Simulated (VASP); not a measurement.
# AgCl (I4mm) in VASP: single point with PBEsol

Aim: the single point of AgCl with PBEsol.

Program: VASP 6.6.1. These are calculated values, not measurements. Logs are shortened: lines on timing, memory, paths and dates and some standing lists are left out, and cuts for length are marked.

**1. The cell of the first run**

Symmetry: I4mm, No. 107, tetragonal system. Conventional cell: a = 3.910 Å, b = 3.910 Å, c = 5.196 Å, α = 90.00°, β = 90.00°, γ = 90.00°. Within 3.2 Å of Ag (site symmetry 4mm) lie 6 Cl at 2.41 to 2.79 Å. Within 3.2 Å of Cl (site symmetry 4mm) lie 6 Ag at 2.41 to 2.79 Å.

**2. Single point, PBEsol (strained and its atoms moved)**

The input, INCAR:

```
SYSTEM = AgCl
PREC = Accurate
ENCUT = 520
EDIFF = 1E-7
ISMEAR = 0
SIGMA = 0.02
LREAL = .False.
LASPH = .True.
NELM = 100
ALGO = Normal
ISIF = 2
LWAVE = .False.
LCHARG = .True.
GGA = PS
LELF = .True.
LVHAR = .True.
NBANDS = 16
```

The input, KPOINTS:

```
regular mesh
0
Gamma
  8 8 8
  0 0 0
```

The input, POSCAR:

```
AgCl
1.0
    0.0000000000      2.7644977720      2.7644977720
    2.5981087720      0.0000000000      2.7644977720
    2.5981087720      2.7644977720      0.0000000000
Ag Cl
1 1
Direct
    0.5180300380      0.4819699620      0.4819699620
   -0.0180300380      0.0180300380      0.0180300380
```

Potentials or basis: VASP PAW PBE potentials, release 64 (Ag, Cl).

Launch:

```sh
$ cat potpaw_PBE.64/Ag/POTCAR potpaw_PBE.64/Cl/POTCAR > POTCAR
$ mpirun -np 1 vasp_std > vasp.out
```

OUTCAR:

```text
SYSTEM = AgCl
   PREC = Accurate
   ENCUT = 520
   EDIFF = 1E-7
   ISMEAR = 0
   LREAL = .False.
   LASPH = .True.
   NELM = 100
   ISIF = 2
   GGA = PS

 ion  position               nearest neighbor table
   1  0.518  0.482  0.482-   2 2.41   2 2.77   2 2.77   2 2.77   2 2.77   2 2.79
   2  0.982  0.018  0.018-   1 2.41   1 2.77   1 2.77   1 2.77   1 2.77   1 2.79

  LATTYP: Found a body centered tetragonal cell.
 ALAT       =     3.9095902423
 C/A-ratio  =     1.3290951793

  Lattice vectors:

 A1 = (  -2.5981087720,   0.0000000000,  -2.7644977720)
 A2 = (  -2.5981087720,   0.0000000000,   2.7644977720)
 A3 = (   2.5981087720,   2.7644977720,   0.0000000000)

Analysis of symmetry for initial positions (statically):
=====================================================================
 Subroutine PRICEL returns:
 Original cell was already a primitive cell.

 Routine SETGRP: Setting up the symmetry group for a
 body centered tetragonal supercell.

 Subroutine GETGRP returns: Found  8 space group operations
 (whereof  8 operations were pure point group operations)
 out of a pool of 16 trial point group operations.

The static configuration has the point symmetry C_4v.

Analysis of symmetry for dynamics (positions and initial velocities):
=====================================================================
 Subroutine PRICEL returns:
 Original cell was already a primitive cell.

 Routine SETGRP: Setting up the symmetry group for a
 body centered tetragonal supercell.

 Subroutine GETGRP returns: Found  8 space group operations
 (whereof  8 operations were pure point group operations)
 out of a pool of 16 trial point group operations.

The dynamic configuration has the point symmetry C_4v.

 Subroutine INISYM returns: Found  8 space group operations
 (whereof  8 operations are pure point group operations),
 and found     1 'primitive' translations

----------------------------------------------------------------------------------------

                                     Primitive cell

  volume of cell :      39.7118

  direct lattice vectors                    reciprocal lattice vectors
     0.000000000  2.764497772  2.764497772    -0.192447678  0.180864678  0.180864678
     2.598108772  0.000000000  2.764497772     0.192447678 -0.180864678  0.180864678
     2.598108772  2.764497772  0.000000000     0.192447678  0.180864678 -0.180864678

  length of vectors
     3.909590242  3.793760288  3.793760288     0.320094006  0.320094006  0.320094006

  position of ions in fractional coordinates (direct lattice)
     0.518030038  0.481969962  0.481969962
     0.981969962  0.018030038  0.018030038

  ion indices of the primitive-cell ions
   primitive index   ion index
                 1           1
                 2           2

----------------------------------------------------------------------------------------

 KPOINTS: regular mesh

Automatic generation of k-mesh.
 Grid dimensions read from file:
 generate k-points for:    8    8    8

 Generating k-lattice:

  Cartesian coordinates                     Fractional coordinates (reciprocal lattice)
    -0.024055960  0.022608085  0.022608085     0.125000000  0.000000000  0.000000000
     0.024055960 -0.022608085  0.022608085     0.000000000  0.125000000  0.000000000
     0.024055960  0.022608085 -0.022608085     0.000000000  0.000000000  0.125000000

  Length of vectors
     0.040011751  0.040011751  0.040011751

  Shift w.r.t. Gamma in fractional coordinates (k-lattice)
     0.000000000  0.000000000  0.000000000

 Subroutine IBZKPT returns following result:
 ===========================================

 Found     59 irreducible k-points:

 Following reciprocal coordinates:
            Coordinates               Weight
  0.000000  0.000000  0.000000      1.000000
  0.125000  0.000000  0.000000      8.000000
  0.250000  0.000000  0.000000      8.000000
  0.375000  0.000000  0.000000      8.000000
  0.500000  0.000000  0.000000      4.000000
  0.125000  0.125000  0.000000      4.000000
[... 16 lines left out ...]
  0.250000  0.125000  0.125000      4.000000
  0.375000  0.125000  0.125000      8.000000
 [... further k-points ...]
   k-points           NKPTS =     59   k-points in BZ     NKDIM =     59   number of bands    NBANDS=     16
   number of dos      NEDOS =    301   number of ions     NIONS =      2
   total plane-waves  NPLWV =  23520
   dimension x,y,z NGX =    30 NGY =   28 NGZ =   28
   dimension x,y,z NGXF=    60 NGYF=   56 NGZF=   56
   ions per type =               1   1
   NGX,Y,Z   is equivalent  to a cutoff of  12.76, 12.27, 12.27 a.u.
   NGXF,Y,Z  is equivalent  to a cutoff of  25.51, 24.54, 24.54 a.u.
 SYSTEM =  AgCl
   PREC   = accura    normal or accurate (medium, high low for compatibility)
   ISTART =      0    job   : 0-new  1-cont  2-samecut
   ICHARG =      2    charge: 1-file 2-atom 10-const
   ISPIN  =      1    spin polarized calculation?
   LNONCOLLINEAR =      F non collinear calculations
   LSORBIT =      F    spin-orbit coupling
   LASPH  =      T    aspherical Exc in radial PAW
   ENCUT  =  520.0 eV  38.22 Ry    6.18 a.u.   7.27  7.05  7.05*2*pi/ulx,y,z
   NELM   =    100;   NELMIN=  2; NELMDL= -5     # of ELM steps
   EDIFF  = 0.1E-06   stopping-criterion for ELM
   LREAL  =      F    real-space projection
   EDIFFG = 0.1E-05   stopping-criterion for IOM
   NSW    =      0    number of steps for IOM
   IBRION =     -1    ionic relax: 0-MD 1-quasi-New 2-CG
   NFREE  =      0    steps in history (QN), initial steepest desc. (CG)
   ISIF   =      2    stress and relaxation
   ISYM   =      2    0-nonsym 1-usesym 2-fastsym
   POTIM  = 0.5000    time-step for ionic-motion
   TEBEG  =    0.0;   TEEND  =   0.0 temperature during run
   PSTRESS=    0.0 pullay stress
   NELECT =      18.0000    total number of electrons
   NUPDOWN=      -1.0000    fix difference up-down
   EMIN   =  10.00;   EMAX   =-10.00  energy-range for DOS
   EFERMI =   0.00;   METHOD = LEGACY
   ISMEAR =     0;   SIGMA  =   0.02  broadening in eV -4-tet -1-fermi 0-gaus
   EFERMI_NEDOS =   21; number of points for ismear=-14 and -15
   IALGO  =     38    algorithm
   IMIX   =      4    mixing-type and parameters
     AMIX     =   0.40;   BMIX     =  1.00
     AMIX_MAG =   1.60;   BMIX_MAG =  1.00
  volume/ion in A,a.u.               =      19.86       133.99
  Fermi-wavevector in a.u.,A,eV,Ry     =   1.257551  2.376427 21.516735  1.581435
  Thomas-Fermi vector in A             =   2.391205
   LORBIT       =      0    0 simple, 1 ext, 2 COOP (PROOUT), +10 PAW based schemes
   GGA     = PS    functional components
   LHFCALC =     F    Hartree Fock is set to
   AEXX    =    0.0000 exact exchange contribution
   IVDW    =     0    specifies the selected vdW correction
   LEPSILON=     F    determine dielectric tensor
   LRPA    =     F    only Hartree local field effects (RPA)
 non-spin polarized calculation
 Gauss-broadening in eV      SIGMA  =   0.02
  energy-cutoff  :      520.00
  volume of cell :       39.71
 maximum number of plane-waves:      1082
 NGX is ok and might be reduce to    30

 number of electron      18.0000002 magnetization

 Free energy of the ion-electron system (eV)
  ---------------------------------------------------
  ext. energy  EPLUGINS =         0.00000000
  ---------------------------------------------------
  free energy    TOTEN  =        -5.98225952 eV

  energy without entropy =       -5.98225952  energy(sigma->0) =       -5.98225952

 E-fermi :   4.9056     XC(G=0): -10.5793

 val. band max:        4.8039957053   @ k =   0.5000   0.0000   0.0000
 cond. band min:       5.4372962197   @ k =   0.0000   0.0000   0.0000
 fundamental gap:      0.6333005145
 Fermi energy:         4.9055573174

 k-point     1 :       0.0000    0.0000    0.0000
  band No.  band energies     occupation
      1     -11.0433      2.00000
      2       0.9817      2.00000
      3       1.3956      2.00000
      4       1.3956      2.00000
      5       1.8917      2.00000
      6       1.9579      2.00000
[... 8 lines left out ...]
     15      17.8893      0.00000
     16      17.8913      0.00000

 k-point     2 :       0.1250    0.0000    0.0000
  band No.  band energies     occupation
      1     -10.9690      2.00000
      2       0.5175      2.00000
      3       1.0650      2.00000
      4       1.1451      2.00000
      5       1.8467      2.00000
      6       1.9228      2.00000
[... 8 lines left out ...]
     15      16.8158      0.00000
     16      17.6894      0.00000

 k-point     3 :       0.2500    0.0000    0.0000
  band No.  band energies     occupation
      1     -10.7803      2.00000
      2      -0.3131      2.00000
      3       0.4000      2.00000
      4       0.5335      2.00000
      5       2.0022      2.00000
      6       2.0418      2.00000
[... 8 lines left out ...]
     15      16.9585      0.00000
     16      17.5903      0.00000

 k-point     4 :       0.3750    0.0000    0.0000
  band No.  band energies     occupation
      1     -10.5769      2.00000
      2      -1.0792      2.00000
      3      -0.0612      2.00000
      4       0.1637      2.00000
      5       2.1861      2.00000
      6       2.1952      2.00000
[... 8 lines left out ...]
     15      17.9078      0.00000
     16      17.9406      0.00000
[... 324 lines left out ...]
 k-point    22 :       0.0000    0.1250    0.1250
  band No.  band energies     occupation
      1     -10.9284      2.00000
      2       0.0457      2.00000
      3       1.1633      2.00000
      4       1.1633      2.00000
      5       1.8872      2.00000
      6       1.9343      2.00000
[... 8 lines left out ...]
     15      18.1425      0.00000
     16      18.8117      0.00000

 k-point    23 :       0.2500    0.1250    0.1250
  band No.  band energies     occupation
      1     -10.8767      2.00000
      2       0.1866      2.00000
      3       0.6799      2.00000
      4       1.0978      2.00000
      5       1.7737      2.00000
      6       1.8358      2.00000
[... 8 lines left out ...]
     15      17.4987      0.00000
     16      18.8509      0.00000

 k-point    24 :       0.3750    0.1250    0.1250
  band No.  band energies     occupation
      1     -10.6968      2.00000
      2      -0.4453      2.00000
      3       0.3105      2.00000
      4       0.4422      2.00000
      5       1.9844      2.00000
      6       2.0014      2.00000
[... 8 lines left out ...]
     15      18.2099      0.00000
     16      19.1497      0.00000

 [... further k-points ...]

------------------------ aborting loop because EDIFF is reached ----------------------------------------

  FORCE on cell =-STRESS in cart. coord.  units (eV):
  Direction    XX          YY          ZZ          XY          YZ          ZX
  --------------------------------------------------------------------------------------
  -------------------------------------------------------------------------------------
  Total        1.6597905      0.1518687      0.1518687      0.0000000      0.0000000      0.0000000
  in kB       66.9644108      6.1271558      6.1271558      0.0000000      0.0000000      0.0000000
  external PRESSURE =      26.4062408 kB  Pullay stress =       0.0000000 kB

 VOLUME and BASIS-vectors are now :
 -----------------------------------------------------------------------------
  energy-cutoff  :      520.00
  volume of cell :       39.71
      direct lattice vectors                 reciprocal lattice vectors
     0.000000000  2.764497772  2.764497772    -0.192447678  0.180864678  0.180864678
     2.598108772  0.000000000  2.764497772     0.192447678 -0.180864678  0.180864678
     2.598108772  2.764497772  0.000000000     0.192447678  0.180864678 -0.180864678

 POSITION                                       TOTAL-FORCE (eV/Angst)
 -----------------------------------------------------------------------------------
      2.50442      2.76450      2.76450         0.746995      0.000000      0.000000
      0.09369      2.76450      2.76450        -0.746995      0.000000      0.000000
 -----------------------------------------------------------------------------------
    total drift:                                0.000469     -0.000009     -0.000009

  FREE ENERGIE OF THE ION-ELECTRON SYSTEM (eV)
  ---------------------------------------------------
  free  energy   TOTEN  =        -5.9822595197 eV

  energy  without entropy=       -5.9822595197  energy(sigma->0) =       -5.98225952
```

Run time: 38 s. Hardware: 1 thread of Intel Xeon Platinum 8259CL at 2.50GHz (Skylake/Cascade Lake), shared host; peak memory 0.18 GiB.

Results:

```
Free energy            : -5.9823 eV
Pressure               : 2.6 GPa
Largest force          : 0.747 eV/Å
Band gap on the k mesh : 0.63 eV (least direct gap 2.76 eV)
```

Forces on the atoms (eV/Å):
```
Ag   0.747  0.000  0.000
Cl  -0.747  0.000  0.000
```

Stress tensor (GPa, compression positive):
```
6.70 0.00 0.00
0.00 0.61 0.00
0.00 0.00 0.61
```

Levels at points of the mesh, in eV from the valence-band top:
```tsv
k point	band 7	band 8	band 9	band 10	band 11	band 12
(0.00, 0.00, 0.00)	-2.35	-2.35	-2.13	0.63	10.39	10.39
(0.50, 0.00, 0.00)	-2.15	-0.40	0.00	3.75	6.67	6.94
(0.50, 0.50, 0.00)	-2.40	-2.40	-2.24	2.04	7.62	8.35
(0.00, 0.50, 0.50)	-2.41	-2.41	-2.26	1.96	7.34	9.09
```

Caveat: the cell differs from its parent crystal (strained and its atoms moved); the stress differs along the axes, from 1 to 7 GPa; semilocal functionals underestimate gaps, and a narrow one can read as zero; the PAW data sets were made with another functional, which shifts forces and pressure a little. A k mesh can miss the band edges.
